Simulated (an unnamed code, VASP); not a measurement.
# ZrTi3N4: VASP beside the unnamed code

The input INCAR:

```
PREC = Accurate
ENCUT = 520
EDIFF = 1E-6
ISMEAR = 0
SIGMA = 0.1
LREAL = False
LASPH = True
NELM = 150
ALGO = Normal
ISIF = 2
LWAVE = False
LCHARG = False
ISPIN = 2
MAGMOM = 0 1 1 1 0 0 0 0
LORBIT = 11
LMAXMIX = 4
GGA = PE
NBANDS = 48
```

The input KPOINTS:

```
Automatic mesh
0
Gamma
  6 6 2
```

The input POSCAR:

```
ZrTi3N4
1.0
    3.0846906000      0.0000000000      0.0000000000
    0.0000000000      3.0846906000      0.0000000000
    0.0000000000      0.0000000000      8.6891480000
Zr Ti N
1 3 4
Direct
    0.0000000000      0.0000000000      0.0000000000
    0.0000000000      0.0000000000      0.5000000000
    0.5000000000      0.5000000000      0.2625930000
    0.5000000000      0.5000000000      0.7374070000
    0.0000000000      0.0000000000      0.7417020000
    0.5000000000      0.5000000000      0.5000000000
    0.0000000000      0.0000000000      0.2582980000
    0.5000000000      0.5000000000      0.0000000000
```

Input for the unnamed code:

```yaml
crystal:
  lattice:
    - [3.0846906, 0.0, 0.0]
    - [0.0, 3.0846906, 0.0]
    - [0.0, 0.0, 8.689148]
  atoms:
    - { symbol: Zr, position: [0.0, 0.0, 0.0] }
    - { symbol: Ti, position: [0.0, 0.0, 0.5], spin: 1.0 }
    - { symbol: Ti, position: [0.5, 0.5, 0.262593], spin: 1.0 }
    - { symbol: Ti, position: [0.5, 0.5, 0.737407], spin: 1.0 }
    - { symbol: "N", position: [0.0, 0.0, 0.741702] }
    - { symbol: "N", position: [0.5, 0.5, 0.5] }
    - { symbol: "N", position: [0.0, 0.0, 0.258298] }
    - { symbol: "N", position: [0.5, 0.5, 0.0] }
basis:
  ecutwfc: 420
kpoints:
  mp_grid: { grid: [6, 6, 2] }
hamiltonian:
  xc: pbe
scf:
  occupations: { method: gaussian, width: 0.1 }
  lower_state_search: "off"
output:
  forces: true
  stress: true
  eigenvalues: true
  populations: true
magnetization:
  spin_polarized: true
```

Alike in both runs: task single point; functional PBE; k mesh 6 × 6 × 2; occupations gaussian, width 0.1 eV; collinear spin.

|  | VASP | unnamed code |
| --- | --- | --- |
| version | VASP 6.6.1 | unnamed code |
| potentials or method | VASP PAW PBE potentials, release 64 (Zr_sv, Ti_sv, N) | scalar-relativistic, plane waves, PAW |
| plane-wave cutoff (eV) | 520 | 420 |
| valence electrons in the cell | 68 | 68 |

|  | VASP | unnamed code | unnamed code less VASP |
| --- | --- | --- | --- |
| gap on the k mesh at the Fermi level (eV) | none | none | - |
| pressure (GPa) | 0.4 | 0.0 | -0.37 |
| traceless stress, the component that is largest in VASP (GPa) | 0.84 | 0.81 | -0.034 |
| rms of the force components (eV/Å) | 0.007 | 0.011 | +0.0035 |
| net moment per atom (μB) | 0.00 | 0.00 | 0.000 |

Atom by atom the forces differ by 0.005 eV/Å (rms over components). A gap of «none» marks a metal or a gap that the smearing closes. The unnamed code's warnings: seeded moment not kept.

The k mesh is coarse, so the values compare programs but aren't converged.

Time and hardware:

|  | VASP | unnamed code |
| --- | --- | --- |
| wall time | not given | 3.6 s |
| run on | 1 core | 4 threads |
| processor | Intel Xeon 8259CL | Intel Xeon 6975P-C (Granite Rapids) |
| launch command | `mpirun -np 1 vasp_std > vasp.out` | `dft run input.yaml --threads 4 --pin off --max-ram 8192MiB --backend cpu --events-out ev --progress --plain --runs-dir out` |

Each run was timed once on a host shared with other jobs, which can slow it. A time includes anything else that the run computed. The unnamed code was a development build. These times show the scale of the cost.
